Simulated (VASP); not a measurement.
Write the native input for VASP 6.6.1 that does the following.

| Quantity | Value |
| --- | --- |
| Task | single point |
| Functional | PBEsol |
| Dispersion | D3(BJ) |
| Potentials or basis | VASP PAW PBE potentials, release 64 (Zr_sv, S, Mo_sv) |
| Cutoff | 400 eV |
| k mesh | 18 × 18 × 1 |
| Occupations | methfessel-paxton, width 0.1 eV |
| Spin | no spin polarisation |
| Dipole correction | yes |
| Further INCAR settings | ALGO = Normal; EDIFF = 1e-06; NBANDS = 46; NELMDL = -8 |

The structure of Zr4MoS2 (an interface model) lies in POSCAR:

```
Zr4MoS2
1.0
    3.1168845887      0.0000000000      0.0000000000
   -1.5584422944      2.6993012344      0.0000000000
    0.0000000000      0.0000000000     27.5647232370
Zr S Mo
4 2 1
Direct
    0.6666666667      0.3333333333      0.2539477701
    0.3333333333      0.6666666667      0.3428702477
    0.6666666667      0.3333333333      0.4371551422
    0.3333333333      0.6666666667      0.5302389002
    0.3333333333      0.6666666667      0.6239583430
    0.3333333333      0.6666666667      0.7386582931
    1.0000000000      0.0000000000      0.6821252745
```

One way to write it, as run:

INCAR

```
SYSTEM = Zr4MoS2
ALGO = Normal
DIPOL = 0.5 0.5 0.516
EDIFF = 1E-6
ENCUT = 400
GGA = PS
GGA_COMPAT = .FALSE.
IDIPOL = 3
ISIF = 2
ISMEAR = 1
IVDW = 12
LASPH = .TRUE.
LCHARG = .FALSE.
LDIPOL = .TRUE.
LREAL = .FALSE.
LWAVE = .FALSE.
NBANDS = 46
NELM = 120
NELMDL = -8
PREC = Accurate
SIGMA = 0.1
```

KPOINTS

```
k-points
0
G
  18 18 1
  0 0 0
```

Potentials or basis: VASP PAW PBE potentials, release 64 (Zr_sv, S, Mo_sv).

The run is started by

```sh
$ cat potpaw_PBE.64/Zr_sv/POTCAR potpaw_PBE.64/S/POTCAR potpaw_PBE.64/Mo_sv/POTCAR > POTCAR
$ mpirun -np 1 vasp_std > vasp.out
```

Results of the run:

| Item | Value |
| --- | --- |
| Largest force | 0.041 eV/Å |
| Band gap on the k mesh | zero (bands 37 and 38 overlap by 1.38 eV) |
| Dispersion energy per atom | -0.442 eV |

Caveat: the PAW data sets were made with another functional, which shifts forces and pressure a little.

Wall time 29 min on 1 thread of Intel Xeon 8259CL (shared host), peak memory 0.42 GiB.
